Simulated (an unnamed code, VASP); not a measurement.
AlN in VASP and in the unnamed code

```
CELL_PARAMETERS angstrom
4.40317 0.00000 0.00000
0.00000 2.20159 -2.20159
0.00000 7.31187 7.31187
ATOMIC_POSITIONS crystal
Al 0.00000 0.00000 0.22581
Al 0.50000 0.50000 0.37636
Al 0.00000 0.00000 0.52691
Al 0.50000 0.50000 0.67745
Al 0.00000 0.00000 0.82800
Al 0.50000 0.50000 0.07526
N 0.75000 0.00000 0.37636
N 0.25000 0.50000 0.52691
N 0.75000 0.00000 0.67745
N 0.25000 0.50000 0.82800
N 0.75000 0.00000 0.07526
N 0.25000 0.50000 0.22581
```

Alike in both runs: task single point; functional PBE; k mesh 5 × 7 × 3; occupations gaussian, width 0.05 eV; no spin polarisation.

```csv
,VASP,unnamed code
version,VASP 6.6.1,unnamed code
potentials or method,"VASP PAW PBE potentials, release 64 (Al, N)","scalar-relativistic, plane waves, PAW"
plane-wave cutoff (eV),520,420
valence electrons in the cell,48,48
```

```tsv
	VASP	unnamed code	unnamed code less VASP
gap on the k mesh at the Fermi level (eV)	2.50	2.50	0.000
least direct gap on the mesh (eV)	2.51	2.51	0.000
pressure (GPa)	-6.0	-5.8	+0.21
traceless stress, the component that is largest in VASP (GPa)	-4.85	-4.81	+0.042
rms of the force components (eV/Å)	0.537	0.537	-0.0004
```

Atom by atom the forces differ by 0.002 eV/Å (rms over components). The functional is the same, so the differences come from potentials, cutoffs and numerics.

Time and hardware:

|  | VASP | unnamed code |
| --- | --- | --- |
| wall time | not given | 4.7 s |
| run on | 1 core | 2 threads |
| processor | Intel Xeon Platinum 8259CL (Skylake/Cascade Lake) | Arm Neoverse V2 |
| launch command | `mpirun -np 1 vasp_std > vasp.out` | `dft run input.yaml --threads 2 --pin off --max-ram 5120MiB --backend cpu --events-out ev --progress --plain --runs-dir out` |

Each run was timed once on a shared host, so it is rough. A run may also have computed things that aren't shown. The unnamed code was a development build. These times show the scale of the cost.
